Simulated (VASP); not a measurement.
Here is a VASP 6.6.1 calculation.

INCAR

```
SYSTEM = Si2Mo5
PREC = Accurate
ENCUT = 500
EDIFF = 1E-6
ISMEAR = 0
SIGMA = 0.2
LREAL = .False.
LASPH = .True.
NELM = 120
ALGO = Normal
ISIF = 2
LWAVE = .False.
LCHARG = .False.
GGA = PE
NBANDS = 48
GGA_COMPAT = .False.
```

File KPOINTS:

```
Automatic mesh
0
Gamma
  4 4 3
  0 0 0
```

POSCAR

```
Si2Mo5
1.0
    5.0845403214      0.0000000000      0.0000000000
   -2.5422701607      4.4033410849      0.0000000000
    0.0000000000      0.0000000000      9.1793879101
Si Mo
2 5
Direct
    0.0000000000      0.0000000000      0.0000000000
    0.0000000000      0.0000000000      0.5000000000
    0.5000000000      0.0000000000      0.0000000000
    0.0000000000      0.5000000000      0.0000000000
    0.5000000000      0.5000000000      0.0000000000
    0.0000000000      0.0000000000      0.7559848920
    0.0000000000      0.0000000000      0.2440151080
```

Potentials or basis: VASP PAW PBE potentials, release 64 (Si, Mo_sv).

The run is started by

```console
$ cat potpaw_PBE.64/Si/POTCAR potpaw_PBE.64/Mo_sv/POTCAR > POTCAR
$ mpirun -np 1 vasp_std > vasp.out
```

(1) What does it give for the band gap on the k mesh?

(2) Predict the pressure.

Answers

(1) zero (bands 39 and 40 overlap by 0.33 eV).

(2) 0.1 GPa.

The PBE single point behind this (7 atoms in its input) needed 2.7 min of wall time on one MPI rank of Intel Xeon 8481C. The host was shared, so the time is rough.
